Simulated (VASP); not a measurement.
# Cs2GaPt (P-6m2) in VASP: relaxation of cell and atoms with PBE

Aim: the relaxation of cell and atoms of Cs2GaPt with PBE.

All numbers are computed with VASP 6.6.1; they aren't measurements. Logs are shortened: lines on timing, memory, paths and dates and some standing lists are left out, and cuts for length are marked.

## Step 1: The cell of the first run

Symmetry: P-6m2, No. 187, hexagonal system. Conventional cell: a = 4.568 Å, b = 4.568 Å, c = 10.120 Å, α = 90.00°, β = 90.00°, γ = 120.00°. Cs (site symmetry 3m) has 3 Pt at 3.30 Å and 1 Cs at 3.97 Å and 3 Ga at 4.05 Å within 4.3 Å. Ga (site symmetry -6m2) has 6 Cs at 4.05 Å and 6 Ga at 4.57 Å and 2 Pt at 5.06 Å within 5.3 Å. Pt (site symmetry -6m2) has 6 Cs at 3.30 Å within 4.3 Å.

The cell was generated, and may not be a known phase.

## Step 2: Relaxation of cell and atoms, PBE

File INCAR:

```
  PREC = Accurate
  ENCUT = 500
  EDIFF = 1E-7
  ISMEAR = 0
  SIGMA = 0.1
  LREAL = F
  LASPH = T
  NELM = 120
  ALGO = Normal
  ISIF = 3
  LWAVE = F
  LCHARG = F
  GGA = PE
  IBRION = 2
  NSW = 100
  EDIFFG = -0.01
  GGA_COMPAT = F
  NELMIN = 4
```

File KPOINTS:

```
regular mesh
0
Gamma
  12 12 6
```

File POSCAR:

```
Cs2GaPt
1.0
    4.5683219356      0.0000000000      0.0000000000
   -2.2841609678      3.9562828489      0.0000000000
    0.0000000000      0.0000000000     10.1195096371
Cs Ga Pt
2 1 1
Direct
    0.0000000000      0.0000000000      0.6962967621
    0.0000000000      0.0000000000      0.3037032379
    0.3333333333      0.6666666667      0.0000000000
    0.3333333333      0.6666666667      0.5000000000
```

Potentials or basis: VASP PAW PBE potentials, release 64 (Cs_sv, Ga_d, Pt).

Command:

```
cat potpaw_PBE.64/Cs_sv/POTCAR potpaw_PBE.64/Ga_d/POTCAR potpaw_PBE.64/Pt/POTCAR > POTCAR
mpirun -np 1 vasp_std > vasp.out
```

OUTCAR:

```text
PREC = Accurate
   ENCUT = 500
   EDIFF = 1E-7
   ISMEAR = 0
   LREAL = F
   LASPH = T
   NELM = 120
   ISIF = 3
   GGA = PE
   IBRION = 2
   NSW = 100
   EDIFFG = -0.01
   NELMIN = 4

 ion  position               nearest neighbor table
   1  0.000  0.000  0.696-   4 3.30   4 3.30   4 3.30
   2  0.000  0.000  0.304-   4 3.30   4 3.30   4 3.30
   3  0.333  0.667  0.000-
   4  0.333  0.667  0.500-   1 3.30   2 3.30   1 3.30   2 3.30   1 3.30   2 3.30

  LATTYP: Found a hexagonal cell.
 ALAT       =     4.5683219356
 C/A-ratio  =     2.2151480959

  Lattice vectors:

 A1 = (   4.5683219356,   0.0000000000,   0.0000000000)
 A2 = (  -2.2841609678,   3.9562828489,   0.0000000000)
 A3 = (   0.0000000000,   0.0000000000,  10.1195096371)

Analysis of symmetry for initial positions (statically):
=====================================================================
 Subroutine PRICEL returns:
 Original cell was already a primitive cell.

 Routine SETGRP: Setting up the symmetry group for a
 hexagonal supercell.

 Subroutine GETGRP returns: Found 12 space group operations
 (whereof 12 operations were pure point group operations)
 out of a pool of 24 trial point group operations.

The static configuration has the point symmetry D_3h.

Analysis of symmetry for dynamics (positions and initial velocities):
=====================================================================
 Subroutine PRICEL returns:
 Original cell was already a primitive cell.

 Routine SETGRP: Setting up the symmetry group for a
 hexagonal supercell.

 Subroutine GETGRP returns: Found 12 space group operations
 (whereof 12 operations were pure point group operations)
 out of a pool of 24 trial point group operations.

The dynamic configuration has the point symmetry D_3h.

 Subroutine INISYM returns: Found 12 space group operations
 (whereof 12 operations are pure point group operations),
 and found     1 'primitive' translations

----------------------------------------------------------------------------------------

                                     Primitive cell

  volume of cell :     182.8957

  direct lattice vectors                    reciprocal lattice vectors
     4.568321936  0.000000000  0.000000000     0.218898758  0.126381257  0.000000000
    -2.284160968  3.956282849  0.000000000     0.000000000  0.252762514  0.000000000
     0.000000000  0.000000000 10.119509637     0.000000000  0.000000000  0.098819018

  length of vectors
     4.568321936  4.568321936 10.119509637     0.252762514  0.252762514  0.098819018

  position of ions in fractional coordinates (direct lattice)
     0.000000000  0.000000000  0.696296762
     0.000000000  0.000000000  0.303703238
     0.333333333  0.666666667  0.000000000
     0.333333333  0.666666667  0.500000000

  ion indices of the primitive-cell ions
   primitive index   ion index
                 1           1
                 2           2
                 3           3
                 4           4

----------------------------------------------------------------------------------------

 KPOINTS: regular mesh

Automatic generation of k-mesh.
 Grid dimensions read from file:
 generate k-points for:   12   12    6

 Generating k-lattice:

  Cartesian coordinates                     Fractional coordinates (reciprocal lattice)
     0.018241563  0.010531771  0.000000000     0.083333333 -0.000000000  0.000000000
     0.000000000  0.021063543  0.000000000     0.000000000  0.083333333  0.000000000
     0.000000000  0.000000000  0.016469836     0.000000000  0.000000000  0.166666667

  Length of vectors
     0.021063543  0.021063543  0.016469836

  Shift w.r.t. Gamma in fractional coordinates (k-lattice)
     0.000000000  0.000000000  0.000000000

 Subroutine IBZKPT returns following result:
 ===========================================

 Found     76 irreducible k-points:

 Following reciprocal coordinates:
            Coordinates               Weight
  0.000000  0.000000  0.000000      1.000000
  0.083333 -0.000000  0.000000      6.000000
  0.166667 -0.000000  0.000000      6.000000
  0.250000 -0.000000  0.000000      6.000000
  0.333333 -0.000000  0.000000      6.000000
  0.416667 -0.000000  0.000000      6.000000
[... 16 lines left out ...]
  0.250000 -0.000000  0.166667     12.000000
  0.333333 -0.000000  0.166667     12.000000
 [... further k-points ...]
   k-points           NKPTS =     76   k-points in BZ     NKDIM =     76   number of bands    NBANDS=     24
   number of dos      NEDOS =    301   number of ions     NIONS =      4
   total plane-waves  NPLWV = 103680
   dimension x,y,z NGX =    36 NGY =   36 NGZ =   80
   dimension x,y,z NGXF=    72 NGYF=   72 NGZF=  160
   ions per type =               2   1   1
   NGX,Y,Z   is equivalent  to a cutoff of  13.10, 13.10, 13.14 a.u.
   NGXF,Y,Z  is equivalent  to a cutoff of  26.20, 26.20, 26.29 a.u.
 SYSTEM =  unknown system
   PREC   = accura    normal or accurate (medium, high low for compatibility)
   ISTART =      0    job   : 0-new  1-cont  2-samecut
   ICHARG =      2    charge: 1-file 2-atom 10-const
   ISPIN  =      1    spin polarized calculation?
   LNONCOLLINEAR =      F non collinear calculations
   LSORBIT =      F    spin-orbit coupling
   LASPH  =      T    aspherical Exc in radial PAW
   ENCUT  =  500.0 eV  36.75 Ry    6.06 a.u.   8.33  8.33 18.45*2*pi/ulx,y,z
   NELM   =    120;   NELMIN=  4; NELMDL= -5     # of ELM steps
   EDIFF  = 0.1E-06   stopping-criterion for ELM
   LREAL  =      F    real-space projection
   EDIFFG = -.1E-01   stopping-criterion for IOM
   NSW    =    100    number of steps for IOM
   IBRION =      2    ionic relax: 0-MD 1-quasi-New 2-CG
   NFREE  =      1    steps in history (QN), initial steepest desc. (CG)
   ISIF   =      3    stress and relaxation
   ISYM   =      2    0-nonsym 1-usesym 2-fastsym
   POTIM  = 0.5000    time-step for ionic-motion
   TEBEG  =    0.0;   TEEND  =   0.0 temperature during run
   PSTRESS=    0.0 pullay stress
   NELECT =      41.0000    total number of electrons
   NUPDOWN=      -1.0000    fix difference up-down
   EMIN   =  10.00;   EMAX   =-10.00  energy-range for DOS
   EFERMI =   0.00;   METHOD = LEGACY
   ISMEAR =     0;   SIGMA  =   0.10  broadening in eV -4-tet -1-fermi 0-gaus
   EFERMI_NEDOS =   21; number of points for ismear=-14 and -15
   IALGO  =     38    algorithm
   IMIX   =      4    mixing-type and parameters
     AMIX     =   0.40;   BMIX     =  1.00
     AMIX_MAG =   1.60;   BMIX_MAG =  1.00
  volume/ion in A,a.u.               =      45.72       308.56
  Fermi-wavevector in a.u.,A,eV,Ry     =   0.994493  1.879319 13.456377  0.989016
  Thomas-Fermi vector in A             =   2.126448
   LORBIT       =      0    0 simple, 1 ext, 2 COOP (PROOUT), +10 PAW based schemes
   GGA     = PE    functional components
   LHFCALC =     F    Hartree Fock is set to
   AEXX    =    0.0000 exact exchange contribution
   IVDW    =     0    specifies the selected vdW correction
   LEPSILON=     F    determine dielectric tensor
   LRPA    =     F    only Hartree local field effects (RPA)
 conjugate gradient relaxation of ions
 non-spin polarized calculation
 Gauss-broadening in eV      SIGMA  =   0.10
  energy-cutoff  :      500.00
  volume of cell :      182.90
 maximum number of plane-waves:      4672
 NGX is ok and might be reduce to    36

--------------------------------------- Ionic step        1  -------------------------------------------

 number of electron      40.9999995 magnetization

 Free energy of the ion-electron system (eV)
  ---------------------------------------------------
  ext. energy  EPLUGINS =         0.00000000
  ---------------------------------------------------
  free energy    TOTEN  =        -8.70550705 eV

  energy without entropy =       -8.68771210  energy(sigma->0) =       -8.69660958

------------------------ aborting loop because EDIFF is reached ----------------------------------------

  FORCE on cell =-STRESS in cart. coord.  units (eV):
  Direction    XX          YY          ZZ          XY          YZ          ZX
  --------------------------------------------------------------------------------------
  -------------------------------------------------------------------------------------
  Total       -0.0585949     -0.0585949      0.0253339      0.0000000      0.0000000     -0.0000000
  in kB       -0.5132947     -0.5132947      0.2219268      0.0000000      0.0000000     -0.0000000
  external PRESSURE =      -0.2682209 kB  Pullay stress =       0.0000000 kB
[... 175 lines left out ...]
  energy  without entropy=       -8.6884388595  energy(sigma->0) =       -8.69725510

--------------------------------------- Ionic step        6  -------------------------------------------

 number of electron      41.0000004 magnetization

 Free energy of the ion-electron system (eV)
  ---------------------------------------------------
  ext. energy  EPLUGINS =         0.00000000
  ---------------------------------------------------
  free energy    TOTEN  =        -8.70624267 eV

  energy without entropy =       -8.68839693  energy(sigma->0) =       -8.69731980

 E-fermi :   1.4045     XC(G=0):  -7.7447

 val. band max:        1.3932833466   @ k =   0.2500   0.1667   0.5000
 cond. band min:       1.4075644576   @ k =   0.3333  -0.0000   0.3333
 fundamental gap:      0.0142811109
 Fermi energy:         1.4044591733

 k-point     1 :       0.0000    0.0000    0.0000
  band No.  band energies     occupation
      1     -20.2160      2.00000
      2     -20.1644      2.00000
      3     -14.3081      2.00000
      4     -14.2843      2.00000
      5     -14.2843      2.00000
      6     -14.2162      2.00000
[... 637 lines left out ...]
     23       3.2980      0.00000
     24       4.0775      0.00000

 [... further k-points ...]

------------------------ aborting loop because EDIFF is reached ----------------------------------------

  FORCE on cell =-STRESS in cart. coord.  units (eV):
  Direction    XX          YY          ZZ          XY          YZ          ZX
  --------------------------------------------------------------------------------------
  -------------------------------------------------------------------------------------
  Total       -0.0012533     -0.0012533      0.0364130      0.0000000      0.0000000      0.0000000
  in kB       -0.0111039     -0.0111039      0.3226082      0.0000000      0.0000000      0.0000000
  external PRESSURE =       0.1001335 kB  Pullay stress =       0.0000000 kB
[... 19 lines left out ...]
  FREE ENERGIE OF THE ION-ELECTRON SYSTEM (eV)
  ---------------------------------------------------
  free  energy   TOTEN  =        -8.7062426661 eV

  energy  without entropy=       -8.6883969337  energy(sigma->0) =       -8.69731980

 reached required accuracy - stopping structural energy minimisation
```

Run time: 31 min. Hardware: 1 thread of Oxide Virtual Turin-like, shared host; peak memory 0.55 GiB.

Results:

| Property | Result |
| --- | --- |
| Free energy | -8.7062 eV |
| Relaxed volume | 45.21 Å³/atom |
| Relaxed cell | a = 4.526 Å, b = 4.526 Å, c = 10.192 Å, α = 90.00°, β = 90.00°, γ = 120.00° |
| Space group after relaxing (to 0.1 Å) | P-6m2 (No. 187) |
| Energy gained by relaxing | 0.2 meV/atom |
| Ionic steps | 6 |
| Pressure after relaxing | 0.0 GPa |
| Band gap on the k mesh | zero (an odd number of electrons rules out a gap without spin polarisation) |

Forces on the atoms (eV/Å):
```
Cs   0.000  0.000 -0.002
Cs   0.000  0.000  0.002
Ga   0.000  0.000  0.000
Pt   0.000  0.000  0.000
```

Step by step:
```
step  energy change (eV)  largest force (eV/Å)  pressure (GPa)  volume (Å³)
   1              0.0000                0.0037           -0.03       182.90
   2             -0.0001                0.0040           -0.02       182.69
   3             -0.0003                0.0064            0.00       182.09
   4             -0.0005                0.0111            0.04       180.87
   5             -0.0006                0.0078            0.03       180.86
   6             -0.0007                0.0024            0.01       180.84
```

Final structure:
```yaml
crystal:
  lattice:
    - [4.52630, 0.00000, 0.00000]
    - [-2.26315, 3.91989, 0.00000]
    - [0.00000, 0.00000, 10.19236]
  atoms:
    - { symbol: Cs, position: [0.00000, 0.00000, 0.69666] }
    - { symbol: Cs, position: [0.00000, 0.00000, 0.30334] }
    - { symbol: Ga, position: [0.33333, 0.66667, 0.00000] }
    - { symbol: Pt, position: [0.33333, 0.66667, 0.50000] }
```

Caveat: spin-orbit coupling is left out, which moves the levels of the heavy elements.
